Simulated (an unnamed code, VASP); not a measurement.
## Two plane-wave programs on MoSeS

```xyz
3
Lattice="3.2349 0.0000 0.0000 -1.6174 2.8015 0.0000 0.0000 0.0000 24.6000" Properties=species:S:1:pos:R:3 pbc="T T T"
S     1.6174    0.9338    7.4531
Mo    0.0000    1.8677    8.9770
Se    1.6174    0.9338   10.6675
```

Alike in both runs: task single point; functional r2SCAN; dispersion rVV10; k mesh 12 × 12 × 1; occupations gaussian, width 0.04 eV; no spin polarisation.

|  | VASP | unnamed code |
| --- | --- | --- |
| version | VASP 6.6.1 | unnamed code |
| potentials or method | VASP PAW PBE potentials, release 64 (S, Mo_sv, Se), cutoff 440 eV | scalar-relativistic, plane waves, PAW |
| valence electrons in the cell | 26 | 36 |

|  | VASP | unnamed code | unnamed code less VASP |
| --- | --- | --- | --- |
| gap on the k mesh at the Fermi level (eV) | 1.69 | 1.68 | -0.010 |
| least direct gap on the mesh (eV) | 1.71 | 1.70 | -0.005 |
| rms of the force components (eV/Å) | 0.031 | 0.002 | -0.0287 |

VASP's potentials were made for PBE, not for r2SCAN. Atom by atom the forces differ by 0.031 eV/Å (rms over components). VASP's potentials hold 26 valence electrons a cell and the unnamed code's 36, so a difference there can come from the potentials and not from the codes. The unnamed code's warnings: xc potential rough in thin density.

How long it took:

|  | VASP | unnamed code |
| --- | --- | --- |
| wall time | not given | 31 s |
| run on | 1 core | 2 threads |
| processor | Intel Xeon Platinum 8375C (Ice Lake) | Intel Xeon Platinum 8375C (Ice Lake) |
| launch command | `mpirun -np 1 vasp_std > vasp.out` | `dft run input.yaml --threads 2 --pin off --max-ram 5120MiB --backend cpu --events-out ev --progress --plain --runs-dir out` |

Each run was timed once on a host shared with other jobs, which can slow it. A time includes anything else that the run computed. The unnamed code was a development build. These times show the scale of the cost.
